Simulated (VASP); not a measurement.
Wanted: the native input for a VASP 6.6.1 run.

```yaml
Task: single point
Functional: PBE
Potentials_or_basis: VASP PAW PBE potentials, release 64 (Ga_d, P)
Cutoff: 520 eV
k_mesh: 8 × 8 × 8
Occupations: gaussian, width 0.02 eV
Spin: no spin polarisation
Dipole_correction: no
Further_INCAR_settings: ALGO = Normal; EDIFF = 1e-07; NBANDS = 26
```

The structure of GaP lies in POSCAR:

```
GaP
1.0
    1.9426737501      1.2063443385      6.3252293546
   -1.9588546297      1.2151482898      6.3285824965
   -0.0004659944     -2.1936965147      6.2871688236
Ga P
2 2
Direct
    0.4340472767      0.4362743214      0.4289035308
    0.5761120046      0.5548642764      0.5607954924
    0.0495926950      0.0682870850      0.0510199318
    0.9407348926      0.9323229584      0.9543366415
```

This cell differs from its parent crystal: atoms moved at random and the cell strained at random.

The input as run:

INCAR

```
PREC = Accurate ; ENCUT = 520
EDIFF = 1E-7 ; ISMEAR = 0
SIGMA = 0.02 ; LREAL = False
LASPH = True ; NELM = 60
ALGO = Normal ; ISIF = 2
LWAVE = False ; LCHARG = False
GGA = PE ; NBANDS = 26
```

KPOINTS

```
regular mesh
0
Gamma
  8 8 8
```

Potentials or basis: VASP PAW PBE potentials, release 64 (Ga_d, P).

Launch:

```console
$ cat potpaw_PBE.64/Ga_d/POTCAR potpaw_PBE.64/P/POTCAR > POTCAR
$ mpirun -np 1 vasp_std > vasp.out
```

Results of the run:

```json
{
 "Pressure": "0.7 GPa",
 "Largest force": "0.730 eV/Å",
 "Band gap on the k mesh": "0.78 eV, indirect (least direct gap 0.82 eV)"
}
```

Caveat: the cell differs from its parent crystal (atoms moved at random and the cell strained at random).

It took 9.6 min on 1 thread of Intel(R) Xeon(R) 6975P-C (Granite Rapids), with other jobs on the host, peak memory 0.67 GiB.
